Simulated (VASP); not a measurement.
# CsPbBr3 in VASP: further runs

CsPbBr3 is run at these levels: PBE0, PBEsol; tasks: single point, relaxation of the atoms.

Program: VASP 6.6.1. These are calculated values, not measurements. Logs are shortened: lines on timing, memory, paths and dates and some standing lists are left out, and cuts for length are marked.

**1. The cell of the first run**

The structure is cubic, space group Pm-3m (No. 221). Conventional cell: a = 5.870 Å, b = 5.870 Å, c = 5.870 Å, α = 90.00°, β = 90.00°, γ = 90.00°. Within 3.9 Å of Pb (site symmetry m-3m) lie 6 Br at 2.94 Å. Within 5.4 Å of Cs (site symmetry m-3m) lie 12 Br at 4.15 Å and 8 Pb at 5.08 Å. Within 3.9 Å of Br (site symmetry 4/mmm) lie 2 Pb at 2.94 Å.

**2. Single point, PBE0**

File POSCAR:

```
CsPbBr3
1.0
    5.8700000000      0.0000000000      0.0000000000
    0.0000000000      5.8700000000      0.0000000000
    0.0000000000      0.0000000000      5.8700000000
Pb Cs Br
1 1 3
Direct
    0.5000000000      0.5000000000      0.5000000000
    0.0000000000      0.0000000000      0.0000000000
    0.5000000000      0.5000000000      0.0000000000
    0.5000000000      0.0000000000      0.5000000000
    0.0000000000      0.5000000000      0.5000000000
```

File INCAR.step1:

```
PREC = Accurate ; ENCUT = 520
EDIFF = 1E-5 ; ISMEAR = -1
SIGMA = 0.05 ; LREAL = F
LASPH = T ; NELM = 60
ALGO = Normal ; ISIF = 2
LWAVE = T ; NBANDS = 30
GGA = PE ; KPAR = 4
```

File INCAR.step2:

```
PREC = Accurate ; ENCUT = 520
EDIFF = 1E-6 ; ISMEAR = -1
SIGMA = 0.05 ; LREAL = F
LASPH = T ; NELM = 60
ALGO = Normal ; ISIF = 2
LWAVE = F ; LCHARG = T
GGA = PE ; LHFCALC = T
AEXX = 0.25 ; PRECFOCK = Fast
LVHAR = T ; NBANDS = 30
ISTART = 1 ; KPAR = 4
```

File KPOINTS:

```
regular mesh
0
Gamma
  4 4 4
```

Potentials or basis: VASP PAW PBE potentials, release 64 (Pb_d, Cs_sv, Br).

On the command line:

```bash
cat potpaw_PBE.64/Pb_d/POTCAR potpaw_PBE.64/Cs_sv/POTCAR potpaw_PBE.64/Br/POTCAR > POTCAR
cp INCAR.step1 INCAR
mpirun -np 4 vasp_std > vasp.out
cp INCAR.step2 INCAR
mpirun -np 4 vasp_std > vasp.out
```

OUTCAR:

```text
PREC = Accurate
   ENCUT = 520
   EDIFF = 1E-6
   ISMEAR = -1
   LREAL = F
   LASPH = T
   NELM = 60
   ISIF = 2
   GGA = PE
   LHFCALC = T
   AEXX = 0.25
   PRECFOCK = Fast
   ISTART = 1

 ion  position               nearest neighbor table
   1  0.500  0.500  0.500-   3 2.94   4 2.94   5 2.94   3 2.94   4 2.94   5 2.94
   2  0.000  0.000  0.000-
   3  0.500  0.500  0.000-   1 2.94   1 2.94
   4  0.500  0.000  0.500-   1 2.94   1 2.94
   5  0.000  0.500  0.500-   1 2.94   1 2.94

  LATTYP: Found a simple cubic cell.
 ALAT       =     5.8700000000

  Lattice vectors:

 A1 = (   5.8700000000,   0.0000000000,   0.0000000000)
 A2 = (   0.0000000000,   5.8700000000,   0.0000000000)
 A3 = (   0.0000000000,   0.0000000000,   5.8700000000)

Analysis of symmetry for initial positions (statically):
=====================================================================
 Subroutine PRICEL returns:
 Original cell was already a primitive cell.

 Routine SETGRP: Setting up the symmetry group for a
 simple cubic supercell.

 Subroutine GETGRP returns: Found 48 space group operations
 (whereof 48 operations were pure point group operations)
 out of a pool of 48 trial point group operations.

The static configuration has the point symmetry O_h .

Analysis of symmetry for dynamics (positions and initial velocities):
=====================================================================
 Subroutine PRICEL returns:
 Original cell was already a primitive cell.

 Routine SETGRP: Setting up the symmetry group for a
 simple cubic supercell.

 Subroutine GETGRP returns: Found 48 space group operations
 (whereof 48 operations were pure point group operations)
 out of a pool of 48 trial point group operations.

The dynamic configuration has the point symmetry O_h .

 Subroutine INISYM returns: Found 48 space group operations
 (whereof 48 operations are pure point group operations),
 and found     1 'primitive' translations

[... 86 lines left out ...]
   LREAL  =      F    real-space projection
   EDIFFG = 0.1E-04   stopping-criterion for IOM
   NSW    =      0    number of steps for IOM
   IBRION =     -1    ionic relax: 0-MD 1-quasi-New 2-CG
   NFREE  =      0    steps in history (QN), initial steepest desc. (CG)
   ISIF   =      2    stress and relaxation
   ISYM   =      3    0-nonsym 1-usesym 2-fastsym
   POTIM  = 0.5000    time-step for ionic-motion
   TEBEG  =    0.0;   TEEND  =   0.0 temperature during run
   PSTRESS=    0.0 pullay stress
   NELECT =      44.0000    total number of electrons
   NUPDOWN=      -1.0000    fix difference up-down
   EMIN   =  10.00;   EMAX   =-10.00  energy-range for DOS
   EFERMI =   0.00;   METHOD = LEGACY
   ISMEAR =    -1;   SIGMA  =   0.05  broadening in eV -4-tet -1-fermi 0-gaus
   EFERMI_NEDOS =   21; number of points for ismear=-14 and -15
   IALGO  =     38    algorithm
   IMIX   =      1    mixing-type and parameters
     AMIX     =   0.40;   BMIX     =  1.00
     AMIX_MAG =   1.60;   BMIX_MAG =  1.00
  volume/ion in A,a.u.               =      40.45       272.99
  Fermi-wavevector in a.u.,A,eV,Ry     =   0.984587  1.860600 13.189657  0.969412
  Thomas-Fermi vector in A             =   2.115831
   LORBIT       =      0    0 simple, 1 ext, 2 COOP (PROOUT), +10 PAW based schemes
   GGA     = PE    functional components
   LHFCALC =     T    Hartree Fock is set to
   PRECFOCK=fast      Normal, Fast or Accurate (Low or Medium for compatibility)
   ENCUT4O =  -1.0   cutoff for four orbital integrals eV
   NKREDX  =     1    reduce k-point grid by
   NKREDY  =     1    reduce k-point grid by
   NKREDZ  =     1    reduce k-point grid by
   AEXX    =    0.2500 exact exchange contribution
   HFSCREEN=    0.0000 screening length (either q_TF or 0.3 A-1)
   HFSCREENC=   0.0000 screening length for correlation (either q_TF or 0.3 A-1)
   ENCUTFOCK=  -1.0 apply spherical cutoff to Coloumb kernel
   IVDW    =     0    specifies the selected vdW correction
   LEPSILON=     F    determine dielectric tensor
   LRPA    =     F    only Hartree local field effects (RPA)
 non-spin polarized calculation
  energy-cutoff  :      520.00
  volume of cell :      202.26
 maximum number of plane-waves:      5520
 NGX is ok and might be reduce to    48

 number of electron      44.0000000 magnetization

 Free energy of the ion-electron system (eV)
  ---------------------------------------------------
  ext. energy  EPLUGINS =         0.00000000
  ---------------------------------------------------
  free energy    TOTEN  =       -20.48272059 eV

  energy without entropy =      -20.48272059  energy(sigma->0) =      -20.48272059

 E-fermi :   1.6324     XC(G=0):  -6.0296

 val. band max:        0.6185761365   @ k =   0.5000   0.5000   0.5000
 cond. band min:       3.3759073391   @ k =   0.5000   0.5000   0.5000
 fundamental gap:      2.7573312026
 Fermi energy:         1.6324353657

 k-point     1 :       0.0000    0.0000    0.0000
  band No.  band energies     occupation
      1     -22.7199      2.00000
      2     -18.1238      2.00000
      3     -18.1238      2.00000
      4     -17.9380      2.00000
      5     -17.9380      2.00000
      6     -17.9380      2.00000
[... 319 lines left out ...]
     29       7.2464      0.00000
     30       8.5543      0.00000

------------------------ aborting loop because EDIFF is reached ----------------------------------------

  FORCE on cell =-STRESS in cart. coord.  units (eV):
  Direction    XX          YY          ZZ          XY          YZ          ZX
  --------------------------------------------------------------------------------------
  -------------------------------------------------------------------------------------
  Total        1.3724305      1.3724305      1.3724305      0.0000000      0.0000000      0.0000000
  in kB       10.8714290     10.8714290     10.8714290      0.0000000      0.0000000      0.0000000
  external PRESSURE =      10.8714290 kB  Pullay stress =       0.0000000 kB

 VOLUME and BASIS-vectors are now :
 -----------------------------------------------------------------------------
  energy-cutoff  :      520.00
  volume of cell :      202.26
      direct lattice vectors                 reciprocal lattice vectors
     5.870000000  0.000000000  0.000000000     0.170357751  0.000000000  0.000000000
     0.000000000  5.870000000  0.000000000     0.000000000  0.170357751  0.000000000
     0.000000000  0.000000000  5.870000000     0.000000000  0.000000000  0.170357751

 POSITION                                       TOTAL-FORCE (eV/Angst)
 -----------------------------------------------------------------------------------
      2.93500      2.93500      2.93500         0.000000      0.000000      0.000000
      0.00000      0.00000      0.00000         0.000000      0.000000      0.000000
      2.93500      2.93500      0.00000         0.000000      0.000000      0.000000
      2.93500      0.00000      2.93500         0.000000      0.000000      0.000000
      0.00000      2.93500      2.93500         0.000000      0.000000      0.000000
 -----------------------------------------------------------------------------------
    total drift:                               -0.000003     -0.000001     -0.000001

  FREE ENERGIE OF THE ION-ELECTRON SYSTEM (eV)
  ---------------------------------------------------
  free  energy   TOTEN  =       -20.4827205936 eV

  energy  without entropy=      -20.4827205935  energy(sigma->0) =      -20.48272059
```

OUTCAR.step1:

```text
PREC = Accurate
   ENCUT = 520
   EDIFF = 1E-5
   ISMEAR = -1
   LREAL = F
   LASPH = T
[... 544 lines left out ...]
      0.00000      0.00000      0.00000         0.000000      0.000000      0.000000
      2.93500      2.93500      0.00000         0.000000      0.000000      0.000000
      2.93500      0.00000      2.93500         0.000000      0.000000      0.000000
      0.00000      2.93500      2.93500         0.000000      0.000000      0.000000
 -----------------------------------------------------------------------------------
    total drift:                                0.000000     -0.000000     -0.000000

  FREE ENERGIE OF THE ION-ELECTRON SYSTEM (eV)
  ---------------------------------------------------
  free  energy   TOTEN  =       -15.8048061434 eV

  energy  without entropy=      -15.8048061230  energy(sigma->0) =      -15.80480613
```

OSZICAR.step1:

```text
N       E                     dE             d eps       ncg     rms          rms(c)
DAV:   1     0.389897765910E+03    0.38990E+03   -0.18615E+04   600   0.129E+03
DAV:   2     0.293262607186E+02   -0.36057E+03   -0.34587E+03   732   0.296E+02
DAV:   3    -0.148527893465E+02   -0.44179E+02   -0.43822E+02   754   0.111E+02
DAV:   4    -0.163261355885E+02   -0.14733E+01   -0.14692E+01   726   0.267E+01
DAV:   5    -0.163748112970E+02   -0.48676E-01   -0.48656E-01   768   0.433E+00    0.428E+00
DAV:   6    -0.158400430326E+02    0.53477E+00   -0.82416E-01   880   0.887E+00    0.248E+00
DAV:   7    -0.157947728892E+02    0.45270E-01   -0.46661E-01   890   0.372E+00    0.101E+00
DAV:   8    -0.158047286963E+02   -0.99558E-02   -0.57791E-02   738   0.193E+00    0.182E-01
DAV:   9    -0.158044395745E+02    0.28912E-03   -0.79653E-03   894   0.727E-01    0.105E-01
DAV:  10    -0.158047261686E+02   -0.28659E-03   -0.94835E-04   686   0.156E-01    0.489E-02
DAV:  11    -0.158048033168E+02   -0.77148E-04   -0.19821E-04   746   0.113E-01    0.974E-03
DAV:  12    -0.158048061434E+02   -0.28265E-05   -0.35922E-05   720   0.501E-02
   1 F= -.15804806E+02 E0= -.15804806E+02  d E =-.204122E-07
```

Wall time 17 min (4 MPI ranks of Intel Xeon Platinum 8488C (Sapphire Rapids), shared host); peak memory 0.39 GiB.

What came out:

```
Free energy            : -20.4827 eV
Pressure               : 1.1 GPa
Band gap on the k mesh : 2.76 eV
```

Caveat: the PAW data sets were made with another functional, which shifts forces and pressure a little; spin-orbit coupling is left out, which moves the levels of the heavy elements.

[end of part 1 of 2]
